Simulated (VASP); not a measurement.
A run of VASP 6.6.1 is set up as follows.

INCAR

```
SYSTEM = SiW3
PREC = Accurate
ENCUT = 500
EDIFF = 1E-6
ISMEAR = -1
SIGMA = 0.1
LREAL = .FALSE.
LASPH = .TRUE.
NELM = 120
ALGO = Normal
ISIF = 2
LWAVE = .FALSE.
LCHARG = .FALSE.
GGA = PE
NBANDS = 31
GGA_COMPAT = .FALSE.
```

The input KPOINTS:

```
regular mesh
0
G
  6 6 6
  0 0 0
```

File POSCAR:

```
SiW3
1.0
   -2.6061750000      2.6061750000      2.6061750000
    2.6061750000     -2.6061750000      2.6061750000
    2.6061750000      2.6061750000     -2.6061750000
Si W
1 3
Direct
    0.0000000000      0.0000000000      0.0000000000
    0.5000000000      0.5000000000      0.0000000000
    0.5000000000      0.0000000000      0.5000000000
    0.0000000000      0.5000000000      0.5000000000
```

Potentials or basis: VASP PAW PBE potentials, release 64 (Si, W_sv).

Run with:

```console
$ cat potpaw_PBE.64/Si/POTCAR potpaw_PBE.64/W_sv/POTCAR > POTCAR
$ mpirun -np 1 vasp_std > vasp.out
```

(1) What does it give for the pressure?

(2) Estimate the band gap on the k mesh.

## Answers

(1) 0.8 GPa.

(2) zero (bands 23 and 24 overlap by 1.50 eV).

Caveat: spin-orbit coupling is left out, which moves the levels of the heavy elements.

Run time: the PBE single point behind this (4 atoms in its input) took 53 s (wall time) on one MPI rank of Intel Xeon Platinum 8259CL (Skylake/Cascade Lake). The host was shared with other jobs, which can slow a run.
